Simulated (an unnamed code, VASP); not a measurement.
## Ti14W: VASP beside the unnamed code

Contents of INCAR:

```
ALGO = Normal
EDIFF = 1E-6
ENCUT = 400
GGA = CA
GGA_COMPAT = F
ISIF = 2
ISMEAR = 1
LASPH = T
LCHARG = F
LREAL = F
LWAVE = F
NBANDS = 104
NELM = 120
PREC = Accurate
SIGMA = 0.1
```

Contents of KPOINTS:

```
k-points
0
Gamma
  4 4 2
```

Contents of POSCAR:

```
Ti14W
1.0
    5.8787149800      0.0000000600      0.0000000000
   -2.9393575400      5.0911164800      0.0000000000
    0.0000000000      0.0000000000      9.2970418700
Ti W
14 1
Direct
    0.1669339500      0.3393951500      0.1240304600
    0.3292566600      0.1766598000      0.8750415000
    0.1692738600      0.8426625900      0.1269191800
    0.3525117900      0.6756501400      0.3779809800
    0.1543128200      0.8616664400      0.6154892400
    0.3248979900      0.6717379200      0.8732878400
    0.6629359000      0.3368590300      0.1274864500
    0.8322599400      0.1553939100      0.3781578300
    0.6447481500      0.3523572900      0.6156890000
    0.8340800200      0.1812474400      0.8737026400
    0.6671108000      0.8392917800      0.1223666800
    0.8303540600      0.6774457100      0.3725556300
    0.6572809400      0.8507433300      0.6272420100
    0.8362530100      0.6697593200      0.8751970400
    0.1368482700      0.3702644800      0.6245426100
```

Input for the unnamed code:

```yaml
crystal:
  lattice:
    - [5.87871498, 6.0e-08, 0.0]
    - [-2.93935754, 5.09111648, 0.0]
    - [0.0, 0.0, 9.29704187]
  atoms:
    - { symbol: Ti, position: [0.16693395, 0.33939515, 0.12403046] }
    - { symbol: W, position: [0.13684827, 0.37026448, 0.62454261] }
    - { symbol: Ti, position: [0.32925666, 0.1766598, 0.8750415] }
    - { symbol: Ti, position: [0.16927386, 0.84266259, 0.12691918] }
    - { symbol: Ti, position: [0.35251179, 0.67565014, 0.37798098] }
    - { symbol: Ti, position: [0.15431282, 0.86166644, 0.61548924] }
    - { symbol: Ti, position: [0.32489799, 0.67173792, 0.87328784] }
    - { symbol: Ti, position: [0.6629359, 0.33685903, 0.12748645] }
    - { symbol: Ti, position: [0.83225994, 0.15539391, 0.37815783] }
    - { symbol: Ti, position: [0.64474815, 0.35235729, 0.615689] }
    - { symbol: Ti, position: [0.83408002, 0.18124744, 0.87370264] }
    - { symbol: Ti, position: [0.6671108, 0.83929178, 0.12236668] }
    - { symbol: Ti, position: [0.83035406, 0.67744571, 0.37255563] }
    - { symbol: Ti, position: [0.65728094, 0.85074333, 0.62724201] }
    - { symbol: Ti, position: [0.83625301, 0.66975932, 0.87519704] }
basis:
  ecutwfc: 420
  xc_grid: 2
hamiltonian:
  xc: lda
  pseudopotentials: { kind: paw, paw: { folder: soft_1 } }
kpoints:
  mp_grid: { grid: [4, 4, 2] }
scf:
  occupations: { method: methfessel_paxton, width: 0.1 }
  max_iter: 140
output:
  forces: true
  eigenvalues: true
checkpoint:
  write: "../q0.end.lda.run"
  compress: false
  write_wavefunctions: false
  write_every: 100000
```

Alike in both runs: task single point; functional LDA; k mesh 4 × 4 × 2; occupations methfessel-paxton of order 1, width 0.1 eV; no spin polarisation.

|  | VASP | unnamed code |
| --- | --- | --- |
| version | VASP 6.6.1 | unnamed code |
| potentials or method | VASP PAW LDA potentials, release 64 (Ti_sv, W_sv), cutoff 400 eV | plane-wave PAW DFT |
| valence electrons in the cell | 182 | 182 |

VASP gave:

* rms of the force components (eV/Å): 0.064

**Question.** What did the unnamed code give for the same quantities?

**Answer.** rms of the force components (eV/Å): 0.068.

The unnamed code warns that its potentials were made for another functional, while VASP's fit it. LDA's correlation is that of Perdew and Zunger in VASP and of Perdew and Wang (1992) in the unnamed code.

Spin-orbit coupling is off throughout.

How long it took:

|  | VASP | unnamed code |
| --- | --- | --- |
| wall time | not given | 14 s |
| run on | 1 core | 8 threads |
| processor | Intel Xeon Platinum 8488C (Sapphire Rapids) | Arm Neoverse V1 |
| launch command | `mpirun -np 1 vasp_std > vasp.out` | `dft run input.yaml --threads 8 --pin off --max-ram 19783MiB --backend cpu --events-out ev --progress --plain --runs-dir out` |

Each run was timed once on a host shared with other jobs, which can slow it. A run may also have computed things that aren't shown. The unnamed code was a development build.
